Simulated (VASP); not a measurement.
# Li3Ta2O (R-3m) in VASP: a series of runs, part 2 of 3

VASP 6.6.1. The steps go on from the part before.

## (4) Relaxation of cell and atoms, PBE

INCAR

```
SYSTEM = Li3Ta2O
PREC = Accurate ; ENCUT = 600
EDIFF = 1E-7 ; ISMEAR = 0
SIGMA = 0.1 ; LREAL = .False.
LASPH = .True. ; NELM = 100
ALGO = Normal ; ISIF = 3
LWAVE = .False. ; LCHARG = .False.
GGA = PE ; IBRION = 2
NSW = 90 ; EDIFFG = -0.04
```

KPOINTS

```
Automatic mesh
0
Gamma
  6 6 6
  0 0 0
```

POSCAR

```
Li3Ta2O
1.0
    2.5478056900      1.4709763000      3.3288596400
   -2.5478056900      1.4709763000      3.3288596400
    0.0000000000     -2.9419526000      3.3288596400
Li Ta O
3 2 1
Direct
    0.5000000000      0.5000000000      0.0000000000
    0.0000000000      0.5000000000      0.5000000000
    0.5000000000      0.0000000000      0.5000000000
    0.1807189400      0.1807189400      0.1807189400
    0.8192810600      0.8192810600      0.8192810600
    0.5000000000      0.5000000000      0.5000000000
```

Potentials or basis: VASP PAW PBE potentials, release 64 (Li_sv, Ta_pv, O).

Launch:

```bash
cat potpaw_PBE.64/Li_sv/POTCAR potpaw_PBE.64/Ta_pv/POTCAR potpaw_PBE.64/O/POTCAR > POTCAR
mpirun -np 1 vasp_std > vasp.out
```

OUTCAR:

```text
SYSTEM = Li3Ta2O
   PREC = Accurate
   ENCUT = 600
   EDIFF = 1E-7
   ISMEAR = 0
   LREAL = .False.
   LASPH = .True.
   NELM = 100
   ISIF = 3
   GGA = PE
   IBRION = 2
   NSW = 90
   EDIFFG = -0.04

 ion  position               nearest neighbor table
   1  0.500  0.500  0.000-   4 2.12   5 2.12   6 2.22   6 2.22   3 2.55   2 2.55   3 2.55   2 2.55

   2  0.000  0.500  0.500-   4 2.12   5 2.12   6 2.22   6 2.22   1 2.55   1 2.55   3 2.55   3 2.55

   3  0.500  0.000  0.500-   4 2.12   5 2.12   6 2.22   6 2.22   1 2.55   1 2.55   2 2.55   2 2.55

   4  0.181  0.181  0.181-   1 2.12   2 2.12   3 2.12   5 2.96   5 2.96   5 2.96
   5  0.819  0.819  0.819-   1 2.12   2 2.12   3 2.12   4 2.96   4 2.96   4 2.96
   6  0.500  0.500  0.500-   1 2.22   1 2.22   3 2.22   2 2.22   3 2.22   2 2.22

  LATTYP: Found a trigonal (rhomboedric) cell.
 ALAT       =     4.4425658816
 COS(alpha) =     0.3421985172

  Lattice vectors:

 A1 = (   2.5478056900,   1.4709763000,   3.3288596400)
 A2 = (  -2.5478056900,   1.4709763000,   3.3288596400)
 A3 = (   0.0000000000,  -2.9419526000,   3.3288596400)

Analysis of symmetry for initial positions (statically):
[... 294 lines left out ...]
  FREE ENERGIE OF THE ION-ELECTRON SYSTEM (eV)
  ---------------------------------------------------
  free  energy   TOTEN  =       -32.7161248040 eV

  energy  without entropy=      -32.6953323516  energy(sigma->0) =      -32.70572858

[... ionic steps 4 to 7 ...]

--------------------------------------- Ionic step        8  -------------------------------------------

 number of electron      36.9999990 magnetization

------------------------ aborting loop because EDIFF is reached ----------------------------------------
[... 75 lines left out ...]
--------------------------------------- Ionic step       10  -------------------------------------------

 number of electron      36.9999992 magnetization

 Free energy of the ion-electron system (eV)
  ---------------------------------------------------
  ext. energy  EPLUGINS =         0.00000000
  ---------------------------------------------------
  free energy    TOTEN  =       -33.32440056 eV

  energy without entropy =      -33.30577529  energy(sigma->0) =      -33.31508793

 E-fermi :   4.0636     XC(G=0): -10.8935

 val. band max:        4.0558910187   @ k =  -0.3333   0.5000   0.3333
 cond. band min:       4.0874647752   @ k =   0.5000   0.1667   0.0000
 fundamental gap:      0.0315737566
 Fermi energy:         4.0635517269

 k-point     1 :       0.0000    0.0000    0.0000
  band No.  band energies     occupation
      1     -40.9646      2.00000
      2     -40.8695      2.00000
      3     -40.8695      2.00000
      4     -30.3056      2.00000
      5     -29.9853      2.00000
      6     -29.9853      2.00000
[... 589 lines left out ...]
     21       5.0943      0.00000
     22       6.2183      0.00000

 [... further k-points ...]

------------------------ aborting loop because EDIFF is reached ----------------------------------------

  FORCE on cell =-STRESS in cart. coord.  units (eV):
  Direction    XX          YY          ZZ          XY          YZ          ZX
  --------------------------------------------------------------------------------------
  -------------------------------------------------------------------------------------
  Total        0.0924021      0.0924021      0.1164884      0.0000000      0.0000000      0.0000000
  in kB        1.9366078      1.9366078      2.4414196      0.0000000      0.0000000      0.0000000
  external PRESSURE =       2.1048784 kB  Pullay stress =       0.0000000 kB
[... 21 lines left out ...]
  FREE ENERGIE OF THE ION-ELECTRON SYSTEM (eV)
  ---------------------------------------------------
  free  energy   TOTEN  =       -33.3244005595 eV

  energy  without entropy=      -33.3057752907  energy(sigma->0) =      -33.31508793

 reached required accuracy - stopping structural energy minimisation
```

OSZICAR:

```text
N       E                     dE             d eps       ncg     rms          rms(c)
DAV:   1     0.356022926249E+03    0.35602E+03   -0.21322E+04  1408   0.198E+03
DAV:   2     0.326616178233E+01   -0.35276E+03   -0.34795E+03  1552   0.516E+02
DAV:   3    -0.258168585200E+02   -0.29083E+02   -0.28711E+02  2308   0.105E+02
[... 121 lines left out ...]
DAV:   5    -0.333243974165E+02    0.77392E-04   -0.63436E-04  1808   0.140E-01    0.410E-02
DAV:   6    -0.333244023933E+02   -0.49767E-05   -0.11065E-04  1686   0.643E-02    0.210E-02
DAV:   7    -0.333244006434E+02    0.17499E-05   -0.15679E-05  1830   0.232E-02    0.415E-03
DAV:   8    -0.333244007564E+02   -0.11303E-06   -0.17096E-06  1906   0.713E-03    0.196E-03
DAV:   9    -0.333244005523E+02    0.20412E-06   -0.71727E-08   808   0.239E-03    0.484E-04
DAV:  10    -0.333244005595E+02   -0.71655E-08   -0.19805E-08   716   0.124E-03
  10 F= -.33324401E+02 E0= -.33315088E+02  d E =-.472542E-02
```

It took 3.7 min on 1 thread of Intel Xeon 6975P-C (Granite Rapids), shared host; peak memory 0.25 GiB.

Results:

```yaml
Free_energy: -33.3244 eV
Relaxed_volume: 12.74 Å³/atom
Relaxed_cell: a = 4.625 Å, b = 4.625 Å, c = 4.625 Å, α = 64.20°, β = 64.20°, γ = 64.20°
Space_group_after_relaxing_to_0.1_Å: R-3m (No. 166)
Energy_gained_by_relaxing: 1143.1 meV/atom
Ionic_steps: 10
Pressure_after_relaxing: 0.2 GPa
Largest_force_after_relaxing: 0.015 eV/Å
Band_gap_on_the_k_mesh: zero (an odd number of electrons rules out a gap without spin polarisation)
```

Forces on the atoms (eV/Å):
```
Li   0.000  0.000  0.000
Li   0.000  0.000  0.000
Li   0.000  0.000  0.000
Ta   0.000  0.000  0.015
Ta   0.000  0.000 -0.015
O    0.000  0.000  0.000
```

Step by step:
```csv
step,energy change (eV),largest force (eV/Å),pressure (GPa),volume (Å³)
1,0.0000,8.9259,12.83,74.85
2,-5.9037,3.0091,-7.34,86.07
3,-6.2500,1.4665,-10.07,88.97
4,-6.2792,1.0796,-10.68,89.89
5,-6.8285,0.5507,-0.56,77.98
6,-6.8300,0.4395,-1.23,78.52
7,-6.8508,0.1260,-0.50,77.48
8,-6.8536,0.0595,-0.05,76.94
9,-6.8567,0.0311,0.05,76.74
10,-6.8583,0.0147,0.21,76.45
```

Final structure:
```
Li Ta O
1.0
     2.45812    1.41920    3.65220
    -2.45812    1.41920    3.65220
     0.00000   -2.83839    3.65220
Li Ta O
3 2 1
Direct
  0.50000 0.50000 0.00000
  0.00000 0.50000 0.50000
  0.50000 0.00000 0.50000
  0.11972 0.11972 0.11972
  0.88028 0.88028 0.88028
  0.50000 0.50000 0.50000
```

Levels at points of the mesh, in eV from the Fermi level:
```tsv
k point	band 16	band 17	band 18	band 19	band 20	band 21	band 22
(0.00, 0.00, 0.00)	-1.81	-0.59	-0.59	-0.28	-0.08	2.68	2.68
(0.50, 0.00, 0.00)	-1.69	-0.85	-0.68	0.18	0.84	1.00	2.62
(0.50, 0.50, 0.00)	-0.88	-0.46	-0.30	-0.04	0.40	0.78	2.06
(0.50, 0.50, 0.50)	-0.90	-0.90	0.31	0.31	0.35	1.27	1.27
```

Caveat: the cutoff is under 1.25 times the usual one of these potentials, so pressure, stress and relaxed cells hold a basis-set (Pulay) error; spin-orbit coupling is left out, which moves the levels of the heavy elements.

## (5) Single point, PBE, collinear spin

INCAR

```
SYSTEM = Li3Ta2O
PREC     = Accurate       ! precision mode
ENCUT    = 520            ! plane-wave cutoff, eV
EDIFF    = 1E-7           ! SCF threshold, eV
ISMEAR   = 0              ! smearing method
SIGMA    = 0.1            ! smearing width, eV
LREAL    = .False.        ! projectors in reciprocal space
LASPH    = .True.         ! aspherical terms in the spheres
NELM     = 150            ! most SCF steps
ALGO     = Normal         ! electronic algorithm
ISIF     = 2              ! what is computed and relaxed
LWAVE    = .False.        ! write WAVECAR
LCHARG   = .True.         ! write CHGCAR
ISPIN    = 2              ! spin polarisation
MAGMOM   = 0 0 0 1 1 0    ! initial moments
LORBIT   = 11             ! projections on sites
LMAXMIX  = 4              ! l up to which the mixer works
GGA      = PE             ! functional
LELF     = .True.         ! ELF
LVHAR    = .True.       
NBANDS   = 32             ! bands
```

KPOINTS

```
regular mesh
0
Gamma
  6 6 6
  0 0 0
```

POSCAR is that of step 4.

Launch:

```bash
cat potpaw_PBE.64/Li_sv/POTCAR potpaw_PBE.64/Ta_pv/POTCAR potpaw_PBE.64/O/POTCAR > POTCAR
mpirun -np 1 vasp_std > vasp.out
```

Wall time 2.5 min (1 thread of Intel Xeon 6975P-C (Granite Rapids), shared host); peak memory 0.31 GiB.

It converged, with:

```yaml
Free_energy: -26.4617 eV
Largest_force: 8.928 eV/Å
Net_moment: 0.01 μB per cell
Valence_electrons_inside_the_program's_atomic_spheres: Li 2.22; Ta 8.92; O 4.82
```

Forces on the atoms (eV/Å):
```
Li   0.000  0.000  0.000
Li   0.000  0.000  0.000
Li   0.000  0.000  0.000
Ta   0.000  0.000 -8.928
Ta   0.000  0.000  8.928
O    0.000  0.000  0.000
```

Levels at points of the mesh, in eV from the Fermi level:
Spin up:
| k point | band 15 | band 16 | band 17 | band 18 | band 19 | band 20 | band 21 | band 22 |
| --- | --- | --- | --- | --- | --- | --- | --- | --- |
| (0.00, 0.00, 0.00) | -1.88 | -1.88 | -0.70 | 0.29 | 0.29 | 0.91 | 1.73 | 1.73 |
| (0.50, 0.00, 0.00) | -1.93 | -1.68 | -0.57 | -0.52 | -0.49 | 0.58 | 1.31 | 1.48 |
| (0.50, 0.50, 0.00) | -0.86 | -0.82 | -0.59 | -0.43 | -0.09 | 0.35 | 1.05 | 1.19 |
| (0.50, 0.50, 0.50) | -0.94 | -0.94 | -0.49 | -0.42 | 0.32 | 0.32 | 1.52 | 1.52 |
Spin down:
| k point | band 14 | band 15 | band 16 | band 17 | band 18 | band 19 | band 20 | band 21 | band 22 | band 23 |
| --- | --- | --- | --- | --- | --- | --- | --- | --- | --- | --- |
| (0.00, 0.00, 0.00) | -4.62 | -1.87 | -1.87 | -0.69 | 0.29 | 0.29 | 0.92 | 1.73 | 1.73 | 1.87 |
| (0.50, 0.00, 0.00) | -2.00 | -1.92 | -1.67 | -0.57 | -0.51 | -0.49 | 0.58 | 1.31 | 1.48 | 1.61 |
| (0.50, 0.50, 0.00) | -3.13 | -0.85 | -0.81 | -0.59 | -0.43 | -0.09 | 0.35 | 1.05 | 1.20 | 2.45 |
| (0.50, 0.50, 0.50) | -3.20 | -0.94 | -0.94 | -0.49 | -0.42 | 0.32 | 0.32 | 1.52 | 1.52 | 2.21 |

Caveat: the cutoff is under 1.25 times the usual one of these potentials, so pressure, stress and relaxed cells hold a basis-set (Pulay) error; spin-orbit coupling is left out, which moves the levels of the heavy elements; forces of over 1 eV/Å act on the atoms, so gaps and moduli don't describe the material at rest.

## (6) Single point, PBE, collinear spin

This run uses another cell than the first one, of 12.79 Å³/atom.

INCAR

```
PREC = Accurate
ENCUT = 520
EDIFF = 1E-6
ISMEAR = 0
SIGMA = 0.1
LREAL = F
LASPH = T
NELM = 150
ALGO = Normal
ISIF = 2
LWAVE = F
LCHARG = T
ISPIN = 2
MAGMOM = 0 0 0 1 1 0
LORBIT = 11
LMAXMIX = 4
GGA = PE
LELF = T
LVHAR = T
NBANDS = 32
```

KPOINTS

```
Automatic mesh
0
Gamma
  6 6 6
```

POSCAR

```
Li3Ta2O
1.0
    2.4621419900      1.4215183407      3.6540359472
   -2.4621419900      1.4215183407      3.6540359472
    0.0000000000     -2.8430366815      3.6540359472
Li Ta O
3 2 1
Direct
    0.5000000000      0.5000000000      0.0000000000
    0.0000000000      0.5000000000      0.5000000000
    0.5000000000      0.0000000000      0.5000000000
    0.1197104461      0.1197104461      0.1197104461
    0.8802895539      0.8802895539      0.8802895539
    0.5000000000      0.5000000000      0.5000000000
```

Potentials or basis: VASP PAW PBE potentials, release 64 (Li_sv, Ta_pv, O).

Launch:

```bash
cat potpaw_PBE.64/Li_sv/POTCAR potpaw_PBE.64/Ta_pv/POTCAR potpaw_PBE.64/O/POTCAR > POTCAR
mpirun -np 1 vasp_std > vasp.out
```

Wall time 68 s (1 thread of Intel Xeon 6975P-C (Granite Rapids), shared host); peak memory 0.31 GiB.

The run converged. Its results:

| Property | Result |
| --- | --- |
| Free energy | -33.3225 eV |
| Largest force | 0.003 eV/Å |
| Net moment | 0.00 μB per cell |
| Valence electrons inside the program's atomic spheres | Li 2.15; Ta 8.85; O 4.81 |

Forces in eV/Å, atoms in the order of the input:
```
Li   0.000  0.000  0.000
Li   0.000  0.000  0.000
Li   0.000  0.000  0.000
Ta   0.000  0.000  0.003
Ta   0.000  0.000 -0.003
O    0.000  0.000  0.000
```

Levels at points of the mesh, in eV from the Fermi level:
Spin up:
| k point | band 16 | band 17 | band 18 | band 19 | band 20 | band 21 | band 22 | band 23 |
| --- | --- | --- | --- | --- | --- | --- | --- | --- |
| (0.00, 0.00, 0.00) | -1.81 | -0.59 | -0.59 | -0.27 | -0.08 | 2.67 | 2.67 | 3.97 |
| (0.50, 0.00, 0.00) | -1.68 | -0.85 | -0.68 | 0.18 | 0.83 | 1.00 | 2.61 | 2.81 |
| (0.50, 0.50, 0.00) | -0.88 | -0.46 | -0.30 | -0.05 | 0.39 | 0.78 | 2.05 | 3.05 |
| (0.50, 0.50, 0.50) | -0.89 | -0.89 | 0.30 | 0.30 | 0.35 | 1.27 | 1.27 | 1.79 |
Spin down:
```
           k point  band 16  band 17  band 18  band 19  band 20  band 21  band 22  band 23
(0.00, 0.00, 0.00)    -1.81    -0.59    -0.59    -0.27    -0.08     2.67     2.67     3.97
(0.50, 0.00, 0.00)    -1.68    -0.85    -0.68     0.18     0.83     1.00     2.61     2.81
(0.50, 0.50, 0.00)    -0.88    -0.46    -0.30    -0.05     0.39     0.78     2.05     3.05
(0.50, 0.50, 0.50)    -0.89    -0.89     0.30     0.30     0.35     1.27     1.27     1.79
```

Caveat: the cutoff is under 1.25 times the usual one of these potentials, so pressure, stress and relaxed cells hold a basis-set (Pulay) error; spin-orbit coupling is left out, which moves the levels of the heavy elements.

(Continued in part 3 of 3.)

The gap in the log of VASP goes by the Fermi energy; the results here count the filled bands.